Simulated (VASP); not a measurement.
PbSe2: single point with r2SCAN

Crystal: PbSe2.

```
Pb Se
1.0
     6.48776    0.00000    0.00000
     0.00000    6.48776    0.00000
     0.00000    0.00000    4.14979
Pb Se
2 4
Direct
  0.00000 0.00000 0.00000
  0.50000 0.50000 0.50000
  0.30350 0.30350 0.00000
  0.19650 0.80350 0.50000
  0.80350 0.19650 0.50000
  0.69650 0.69650 0.00000
```

```
Program                : VASP 6.6.1
Task                   : single point
Functional             : r2SCAN
Potentials or basis    : VASP PAW PBE potentials, release 64 (Pb_d, Se)
Cutoff                 : 550 eV
k mesh                 : 4 × 4 × 6
Occupations            : fermi-dirac, width 0.02 eV
Spin                   : no spin polarisation
Dipole correction      : no
Further INCAR settings : ALGO = Normal; EDIFF = 1e-06; NBANDS = 35
```

```yaml
Pressure: 3.4 GPa
Largest_force: 0.124 eV/Å
Band_gap_on_the_k_mesh: zero (bands 26 and 27 overlap by 0.09 eV)
```

Forces on the atoms (eV/Å):
```
Pb   0.000  0.000  0.000
Pb   0.000  0.000  0.000
Se  -0.088 -0.088  0.000
Se   0.088 -0.088  0.000
Se  -0.088  0.088  0.000
Se   0.088  0.088  0.000
```

Stress tensor (GPa, compression positive):
```
3.17 0.00 0.00
0.00 3.17 0.00
0.00 0.00 3.78
```

Levels at points of the mesh, in eV from the Fermi level:
```csv
k point,band 24,band 25,band 26,band 27,band 28,band 29
"(0.00, 0.00, 0.00)",-0.70,-0.22,-0.22,0.44,1.18,3.07
"(0.50, 0.00, 0.00)",-0.59,-0.23,-0.23,0.31,0.31,3.71
"(0.50, 0.50, 0.00)",-0.77,-0.73,-0.73,0.44,0.44,4.21
"(0.00, 0.00, 0.50)",-1.20,-0.99,-0.99,0.73,0.73,5.95
"(0.50, 0.00, 0.50)",-0.68,-0.33,-0.33,1.37,1.37,3.18
"(0.50, 0.50, 0.50)",-0.65,-0.52,-0.52,0.22,0.22,5.40
```

Wall time 8.1 min on 1 thread of Oxide Virtual Turin-like Processor (shared host), peak memory 0.34 GiB.

Caveat: the cell stands under pressure; the structure was generated, so it needn't be the stable form of PbSe2; semilocal functionals underestimate gaps, and a narrow one can read as zero; the PAW data sets were made with another functional, which shifts forces and pressure a little; spin-orbit coupling is left out, which moves the levels of the heavy elements.
